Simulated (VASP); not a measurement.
# Al5Ni in VASP: a series of runs, part 2 of 3

VASP 6.6.1. The steps go on from the part before.

## (3) Single point, PBE, collinear spin, ferromagnetic start

This run uses another cell than the first one, of 15.11 Å³/atom.

Input file INCAR:

```
  PREC = Accurate
  ENCUT = 520
  EDIFF = 1E-7
  ISMEAR = 0
  SIGMA = 0.1
  LREAL = False
  LASPH = True
  NELM = 150
  ALGO = Fast
  ISIF = 2
  LWAVE = False
  LCHARG = False
  ISPIN = 2
  MAGMOM = 0 0 0 0 0 2
  LORBIT = 11
  LMAXMIX = 4
  GGA = PE
  NBANDS = 26
```

Input file KPOINTS:

```
regular mesh
0
Gamma
  4 4 4
```

Input file POSCAR:

```
Al5Ni
1.0
    2.1101566274     -5.0036725505      0.0000000000
    2.1101566274      5.0036725505      0.0000000000
    0.0000000000      0.0000000000      4.2929183292
Al Ni
5 1
Direct
    0.8383893312      0.1616106688      0.0000000000
    0.1616106688      0.8383893312      0.0000000000
    0.3420278676      0.6579721324      0.5000000000
    0.5000000000      0.5000000000      0.0000000000
    0.6579721324      0.3420278676      0.5000000000
    0.0000000000      0.0000000000      0.5000000000
```

Potentials or basis: VASP PAW PBE potentials, release 64 (Al, Ni).

The run is started by

```sh
> cat potpaw_PBE.64/Al/POTCAR potpaw_PBE.64/Ni/POTCAR > POTCAR
> mpirun -np 1 vasp_std > vasp.out
```

It took 3.6 min on 1 thread of Intel Xeon 8259CL, shared host; peak memory 0.29 GiB.

The run converged. Its results:

```yaml
Free_energy: -24.6074 eV
Pressure: 0.0 GPa
Largest_force: 0.033 eV/Å
Net_moment: 0.00 μB per cell
Valence_electrons_inside_the_program's_atomic_spheres: Al 0.77, 0.81 (each value once); Ni 9.24
```

Forces on the atoms (eV/Å):
```
Al   0.000  0.033  0.000
Al   0.000 -0.033  0.000
Al   0.000 -0.002  0.000
Al   0.000  0.000  0.000
Al   0.000  0.002  0.000
Ni   0.000  0.000  0.000
```

Levels at points of the mesh, in eV from the Fermi level:
Spin up:
| k point | band 8 | band 9 | band 10 | band 11 | band 12 | band 13 | band 14 | band 15 | band 16 | band 17 |
| --- | --- | --- | --- | --- | --- | --- | --- | --- | --- | --- |
| (0.00, 0.00, 0.00) | -1.98 | -1.95 | -1.80 | -0.99 | -0.72 | -0.72 | 0.88 | 1.92 | 2.52 | 3.32 |
| (0.50, 0.00, 0.00) | -1.86 | -1.63 | -1.04 | -0.67 | -0.15 | 0.10 | 0.38 | 1.34 | 1.62 | 2.33 |
| (0.50, 0.50, 0.00) | -2.17 | -1.83 | -1.41 | -1.03 | -0.73 | 0.70 | 0.92 | 2.10 | 2.80 | 3.26 |
| (0.00, 0.00, 0.50) | -2.42 | -1.81 | -1.29 | -0.79 | -0.55 | 0.70 | 0.78 | 0.78 | 0.97 | 1.06 |
| (0.50, 0.00, 0.50) | -3.46 | -1.76 | -1.72 | -1.71 | -0.90 | -0.80 | 1.26 | 2.26 | 2.32 | 3.07 |
| (0.50, 0.50, 0.50) | -1.73 | -1.69 | -1.13 | -0.69 | -0.44 | 0.99 | 2.53 | 2.98 | 3.22 | 4.04 |
Spin down:
```csv
k point,band 8,band 9,band 10,band 11,band 12,band 13,band 14,band 15,band 16,band 17
"(0.00, 0.00, 0.00)",-1.98,-1.95,-1.80,-0.99,-0.72,-0.72,0.88,1.92,2.52,3.32
"(0.50, 0.00, 0.00)",-1.86,-1.63,-1.04,-0.67,-0.15,0.10,0.38,1.34,1.62,2.33
"(0.50, 0.50, 0.00)",-2.17,-1.83,-1.41,-1.03,-0.73,0.70,0.92,2.10,2.80,3.26
"(0.00, 0.00, 0.50)",-2.42,-1.81,-1.29,-0.79,-0.55,0.70,0.78,0.78,0.97,1.06
"(0.50, 0.00, 0.50)",-3.46,-1.76,-1.72,-1.71,-0.90,-0.80,1.26,2.26,2.32,3.07
"(0.50, 0.50, 0.50)",-1.73,-1.69,-1.13,-0.69,-0.44,0.99,2.53,2.98,3.22,4.04
```

Caveat: the k points lie up to 0.40 Å⁻¹ apart; the moments typed at the start vanished in this run.

## (4) Single point, PBE

Input file INCAR:

```
PREC = Accurate
ENCUT = 520
EDIFF = 1E-6
ISMEAR = 0
SIGMA = 0.2
LREAL = F
LASPH = T
NELM = 80
ALGO = Fast
ISIF = 2
LWAVE = F
LCHARG = F
GGA = PE
NBANDS = 37
```

Input file KPOINTS:

```
Automatic mesh
0
Gamma
  6 4 4
```

Input file POSCAR:

```
Al5Ni
1.0
    0.0000000000      0.0000000000      3.9047934466
   -1.9496222394     -5.9045886116      0.0000000000
    7.7984889575      0.0000000000      0.0000000000
Al Ni
10 2
Direct
    0.0000000000      0.6792285003      0.4198071251
    0.0000000000      0.6792285003      0.9198071251
    0.0000000000      0.3207714997      0.0801928749
    0.0000000000      0.3207714997      0.5801928749
    0.5000000000      0.6845261785      0.1711315446
    0.5000000000      0.6845261785      0.6711315446
    0.0000000000      1.0000000000      0.2500000000
    0.0000000000      0.0000000000      0.7500000000
    0.5000000000      0.3154738215      0.3288684554
    0.5000000000      0.3154738215      0.8288684554
    0.5000000000      0.0000000000      0.0000000000
    0.5000000000      0.0000000000      0.5000000000
```

Potentials or basis: VASP PAW PBE potentials, release 64 (Al, Ni).

The run is started by

```sh
> cat potpaw_PBE.64/Al/POTCAR potpaw_PBE.64/Ni/POTCAR > POTCAR
> mpirun -np 1 vasp_std > vasp.out
```

OUTCAR:

```text
PREC = Accurate
   ENCUT = 520
   EDIFF = 1E-6
   ISMEAR = 0
   LREAL = F
   LASPH = T
   NELM = 80
   ISIF = 2
   GGA = PE

 ion  position               nearest neighbor table
   1  0.000  0.679  0.420-   8 2.72   7 2.72  12 2.72  12 2.72   6 2.76   6 2.76   5 2.76   5 2.76
                             4 2.88   3 2.88   9 2.90   9 2.90
   2  0.000  0.679  0.920-   7 2.72   8 2.72  11 2.72  11 2.72   5 2.76   5 2.76   6 2.76   6 2.76
                             3 2.88   4 2.88  10 2.90  10 2.90
   3  0.000  0.321  0.080-   8 2.72   7 2.72  11 2.72  11 2.72  10 2.76  10 2.76   9 2.76   9 2.76
[... 1218 lines left out ...]

 VOLUME and BASIS-vectors are now :
 -----------------------------------------------------------------------------
  energy-cutoff  :      520.00
  volume of cell :      179.80
      direct lattice vectors                 reciprocal lattice vectors
     0.000000000  0.000000000  3.904793447     0.000000000  0.000000000  0.256095492
    -1.949622239 -5.904588612  0.000000000     0.000000000 -0.169359809  0.000000000
     7.798488958  0.000000000  0.000000000     0.128229969 -0.042339952  0.000000000

 POSITION                                       TOTAL-FORCE (eV/Angst)
 -----------------------------------------------------------------------------------
      1.94962     -4.01056      0.00000        -0.013019      0.028223     -0.000000
      5.84887     -4.01056      0.00000        -0.013019      0.028223     -0.000000
     -0.00000     -1.89402      0.00000         0.013019     -0.028223     -0.000000
      3.89924     -1.89402      0.00000         0.013019     -0.028223     -0.000000
     -0.00000     -4.04185      1.95240        -0.006679      0.038936     -0.000000
      3.89924     -4.04185      1.95240        -0.006679      0.038936     -0.000000
      1.94962      0.00000      0.00000         0.000000      0.000000     -0.000000
      5.84887      0.00000      0.00000         0.000000      0.000000     -0.000000
      1.94962     -1.86274      1.95240         0.006679     -0.038936     -0.000000
      5.84887     -1.86274      1.95240         0.006679     -0.038936     -0.000000
      0.00000      0.00000      1.95240         0.000000     -0.000000      0.000000
      3.89924      0.00000      1.95240         0.000000     -0.000000      0.000000
 -----------------------------------------------------------------------------------
    total drift:                                0.000000     -0.000000      0.000000

  FREE ENERGIE OF THE ION-ELECTRON SYSTEM (eV)
  ---------------------------------------------------
  free  energy   TOTEN  =       -50.1765596889 eV

  energy  without entropy=      -50.0664938738  energy(sigma->0) =      -50.12152678
```

stdout:

```text
POSCAR found type information on POSCAR AlNi
 POSCAR found :  2 types and      12 ions
 scaLAPACK will be used
 LDA part: xc-table for (Slater+PW92), standard interpolation
 POSCAR, INCAR and KPOINTS ok, starting setup
 FFT: planning ... GRIDC
 FFT: planning ... GRID_SOFT
 FFT: planning ... GRID
 WAVECAR not read
 entering main loop
```

It took 12 min on 1 thread of Intel Xeon 8259CL, shared host; peak memory 0.41 GiB.

What came out:

* Free energy: -50.1766 eV
* Pressure: 0.2 GPa
* Largest force: 0.040 eV/Å
* Band gap on the k mesh: zero (bands 25 and 26 overlap by 2.40 eV)

Forces in eV/Å, atoms in the order of the input:
```
Al  -0.013  0.028  0.000
Al  -0.013  0.028  0.000
Al   0.013 -0.028  0.000
Al   0.013 -0.028  0.000
Al  -0.007  0.039  0.000
Al  -0.007  0.039  0.000
Al   0.000  0.000  0.000
Al   0.000  0.000  0.000
Al   0.007 -0.039  0.000
Al   0.007 -0.039  0.000
Ni   0.000  0.000  0.000
Ni   0.000  0.000  0.000
```

Levels at points of the mesh, in eV from the Fermi level:
```tsv
k point	band 21	band 22	band 23	band 24	band 25	band 26	band 27	band 28	band 29	band 30
(0.00, 0.00, 0.00)	-0.69	-0.65	-0.01	0.02	0.27	0.71	1.52	1.87	1.91	2.05
(0.50, 0.00, 0.00)	-1.66	-1.57	-1.36	-0.89	-0.46	0.30	0.46	1.14	1.40	1.44
(0.00, 0.50, 0.00)	-0.69	-0.65	-0.43	0.03	0.27	0.59	0.71	1.52	1.91	1.92
(0.50, 0.50, 0.00)	-1.57	-0.89	-0.46	0.05	0.15	0.30	0.36	0.43	0.68	1.15
(0.00, 0.00, 0.50)	-1.29	-1.29	0.50	0.50	1.58	1.58	2.16	2.16	3.18	3.18
(0.50, 0.00, 0.50)	-1.58	-1.58	-1.30	-1.30	-0.81	-0.81	-0.59	-0.59	-0.46	-0.46
(0.00, 0.50, 0.50)	-0.76	-0.76	-0.13	-0.13	0.21	0.21	0.82	0.82	1.35	1.35
(0.50, 0.50, 0.50)	-1.66	-1.66	-0.48	-0.48	0.19	0.19	0.46	0.46	0.67	0.67
```

Spin polarisation is off, so any magnetic state and its effect on volume and gap are missing.

## (5) Single point, PBE

This run uses another cell than the first one, of 14.98 Å³/atom.

Input file INCAR:

```
PREC = Accurate
ENCUT = 520
EDIFF = 1E-7
ISMEAR = 0
SIGMA = 0.1
LREAL = False
LASPH = True
NELM = 60
ALGO = Fast
ISIF = 2
LWAVE = False
LCHARG = False
GGA = PE
NBANDS = 22
```

Input file KPOINTS:

```
Automatic mesh
0
Gamma
  10 10 10
```

Input file POSCAR:

```
Al5Ni
1.0
    1.9496222394     -5.9045886116      0.0000000000
    1.9496222394      5.9045886116      0.0000000000
    0.0000000000      0.0000000000      3.9047934466
Al Ni
5 1
Direct
    0.8396142502      0.1603857498      0.0000000000
    0.1603857498      0.8396142502      0.0000000000
    0.3422630893      0.6577369107      0.5000000000
    0.5000000000      0.5000000000      0.0000000000
    0.6577369107      0.3422630893      0.5000000000
    0.0000000000      0.0000000000      0.5000000000
```

Potentials or basis: VASP PAW PBE potentials, release 64 (Al, Ni).

The run is started by

```sh
> cat potpaw_PBE.64/Al/POTCAR potpaw_PBE.64/Ni/POTCAR > POTCAR
> mpirun -np 1 vasp_std > vasp.out
```

OUTCAR:

```text
PREC = Accurate
   ENCUT = 520
   EDIFF = 1E-7
   ISMEAR = 0
   LREAL = False
   LASPH = True
   NELM = 60
   ISIF = 2
   GGA = PE

 ion  position               nearest neighbor table
   1  0.840  0.160  0.000-   4 2.72   4 2.72   6 2.72   6 2.72   3 2.76   3 2.76   3 2.76   3 2.76
                             2 2.88   2 2.88   5 2.90   5 2.90
   2  0.160  0.840  0.000-   4 2.72   4 2.72   6 2.72   6 2.72   5 2.76   5 2.76   5 2.76   5 2.76
                             1 2.88   1 2.88   3 2.90   3 2.90
   3  0.342  0.658  0.500-   6 2.70   6 2.70   4 2.70   4 2.70   1 2.76   1 2.76   1 2.76   1 2.76
                             2 2.90   2 2.90   5 2.92   5 2.92
   4  0.500  0.500  0.000-   3 2.70   5 2.70   3 2.70   5 2.70   2 2.72   1 2.72   2 2.72   1 2.72
                             6 2.76   6 2.76   6 2.76   6 2.76
   5  0.658  0.342  0.500-   6 2.70   6 2.70   4 2.70   4 2.70   2 2.76   2 2.76   2 2.76   2 2.76
                             1 2.90   1 2.90   3 2.92   3 2.92
   6  0.000  0.000  0.500-   5 2.70   3 2.70   5 2.70   3 2.70   1 2.72   2 2.72   1 2.72   2 2.72
                             4 2.76   4 2.76   4 2.76   4 2.76

  LATTYP: Found a base centered orthorhombic cell.
 ALAT       =     3.8992444788
 B/A-ratio  =     3.0285808667
 C/A-ratio  =     1.0014230879

  Lattice vectors:

 A1 = (   1.9496222394,  -5.9045886116,   0.0000000000)
 A2 = (   1.9496222394,   5.9045886116,   0.0000000000)
 A3 = (   0.0000000000,   0.0000000000,   3.9047934466)

Analysis of symmetry for initial positions (statically):
=====================================================================
 Subroutine PRICEL returns:
 Original cell was already a primitive cell.

 Routine SETGRP: Setting up the symmetry group for a
 base centered orthorhombic supercell.

 Subroutine GETGRP returns: Found  8 space group operations
 (whereof  8 operations were pure point group operations)
 out of a pool of  8 trial point group operations.

The static configuration has the point symmetry D_2h.

Analysis of symmetry for dynamics (positions and initial velocities):
=====================================================================
 Subroutine PRICEL returns:
[... 143 lines left out ...]
   LHFCALC =     F    Hartree Fock is set to
   AEXX    =    0.0000 exact exchange contribution
   IVDW    =     0    specifies the selected vdW correction
   LEPSILON=     F    determine dielectric tensor
   LRPA    =     F    only Hartree local field effects (RPA)
 non-spin polarized calculation
 RMM-DIIS sequential band-by-band and
 Gauss-broadening in eV      SIGMA  =   0.10
  energy-cutoff  :      520.00
  volume of cell :       89.90
 maximum number of plane-waves:      2440
 NGX is ok and might be reduce to    48
   NGX = 23   NGY = 23   NGZ = 15

 number of electron      25.0000000 magnetization

 Free energy of the ion-electron system (eV)
  ---------------------------------------------------
  ext. energy  EPLUGINS =         0.00000000
  ---------------------------------------------------
  free energy    TOTEN  =       -25.07889608 eV

  energy without entropy =      -25.06533145  energy(sigma->0) =      -25.07211377

 E-fermi :   8.5553     XC(G=0): -10.7010

 val. band max:        8.5516844950   @ k =  -0.3000   0.1000   0.5000
 cond. band min:       8.5563971681   @ k =  -0.1000   0.1000   0.0000
 fundamental gap:      0.0047126731
 Fermi energy:         8.5552785457

 k-point     1 :       0.0000    0.0000    0.0000
  band No.  band energies     occupation
      1      -2.6530      2.00000
      2       1.3225      2.00000
      3       1.6931      2.00000
      4       5.4106      2.00000
      5       5.7819      2.00000
      6       6.1007      2.00000
[... 589 lines left out ...]
     21      15.4794      0.00000
     22      15.9076      0.00000

 [... further k-points ...]

------------------------ aborting loop because EDIFF is reached ----------------------------------------

  FORCE on cell =-STRESS in cart. coord.  units (eV):
  Direction    XX          YY          ZZ          XY          YZ          ZX
  --------------------------------------------------------------------------------------
  -------------------------------------------------------------------------------------
  Total        0.0234193      0.0296017      0.0214957      0.0000000      0.0000000      0.0000000
  in kB        0.4173660      0.5275448      0.3830839      0.0000000      0.0000000      0.0000000
  external PRESSURE =       0.4426649 kB  Pullay stress =       0.0000000 kB

 VOLUME and BASIS-vectors are now :
 -----------------------------------------------------------------------------
  energy-cutoff  :      520.00
  volume of cell :       89.90
      direct lattice vectors                 reciprocal lattice vectors
     1.949622239 -5.904588612  0.000000000     0.256459939 -0.084679905  0.000000000
     1.949622239  5.904588612  0.000000000     0.256459939  0.084679905  0.000000000
     0.000000000  0.000000000  3.904793447     0.000000000  0.000000000  0.256095492

 POSITION                                       TOTAL-FORCE (eV/Angst)
 -----------------------------------------------------------------------------------
      1.94962     -4.01056      0.00000         0.000000      0.003721     -0.000000
      1.94962      4.01056      0.00000         0.000000     -0.003721      0.000000
      1.94962      1.86274      1.95240         0.000000      0.005131      0.000000
      1.94962      0.00000      0.00000         0.000000     -0.000000      0.000000
      1.94962     -1.86274      1.95240         0.000000     -0.005131      0.000000
      0.00000      0.00000      1.95240         0.000000     -0.000000      0.000000
 -----------------------------------------------------------------------------------
    total drift:                                0.000000     -0.000000      0.000000

  FREE ENERGIE OF THE ION-ELECTRON SYSTEM (eV)
  ---------------------------------------------------
  free  energy   TOTEN  =       -25.0788960823 eV

  energy  without entropy=      -25.0653314530  energy(sigma->0) =      -25.07211377
```

OSZICAR:

```text
N       E                     dE             d eps       ncg     rms          rms(c)
DAV:   1     0.754329913324E+02    0.75433E+02   -0.95126E+03  8184   0.100E+03
DAV:   2    -0.221673807403E+02   -0.97600E+02   -0.91407E+02  8508   0.190E+02
DAV:   3    -0.273117766737E+02   -0.51444E+01   -0.49706E+01 10450   0.457E+01
DAV:   4    -0.274270157860E+02   -0.11524E+00   -0.11501E+00  9762   0.648E+00
[... 13 lines left out ...]
RMM:  18    -0.250789062022E+02    0.43875E-05   -0.12018E-05 10938   0.252E-02    0.323E-02
RMM:  19    -0.250789069532E+02   -0.75093E-06   -0.31286E-06 10074   0.872E-03    0.335E-02
RMM:  20    -0.250789037454E+02    0.32078E-05   -0.51145E-07  8081   0.542E-03    0.275E-02
RMM:  21    -0.250788961157E+02    0.76297E-05   -0.10723E-05 12867   0.229E-02    0.148E-03
RMM:  22    -0.250788960823E+02    0.33402E-07   -0.14852E-07  7031   0.269E-03
   1 F= -.25078896E+02 E0= -.25072114E+02  d E =-.135646E-01
```

Run time: 17 min. Hardware: 1 thread of Intel Xeon 8259CL, shared host; peak memory 0.48 GiB.

Results:

- Free energy: -25.0789 eV
- Pressure: 0.0 GPa
- Largest force: 0.005 eV/Å
- Band gap on the k mesh: zero (an odd number of electrons rules out a gap without spin polarisation)

Forces on the atoms (eV/Å):
```
Al   0.000  0.004  0.000
Al   0.000 -0.004  0.000
Al   0.000  0.005  0.000
Al   0.000  0.000  0.000
Al   0.000 -0.005  0.000
Ni   0.000  0.000  0.000
```

Levels at points of the mesh, in eV from the Fermi level:
```csv
k point,band 10,band 11,band 12,band 13,band 14,band 15
"(0.00, 0.00, 0.00)",-1.29,-0.68,-0.04,-0.02,1.84,1.89
"(0.50, 0.00, 0.00)",-1.72,-0.71,0.23,0.68,1.49,2.15
"(0.50, 0.50, 0.00)",-1.33,-0.68,-0.46,-0.01,0.56,1.88
"(0.00, 0.00, 0.50)",-1.70,-1.38,0.42,1.37,1.56,1.76
"(0.50, 0.00, 0.50)",-1.73,-1.68,-1.60,-0.91,-0.49,0.27
"(0.50, 0.50, 0.50)",0.02,0.12,0.33,0.40,0.64,1.88
```

(Part 2 of 3 ends here.)

The gap in the log of VASP goes by the Fermi energy; the results here count the filled bands.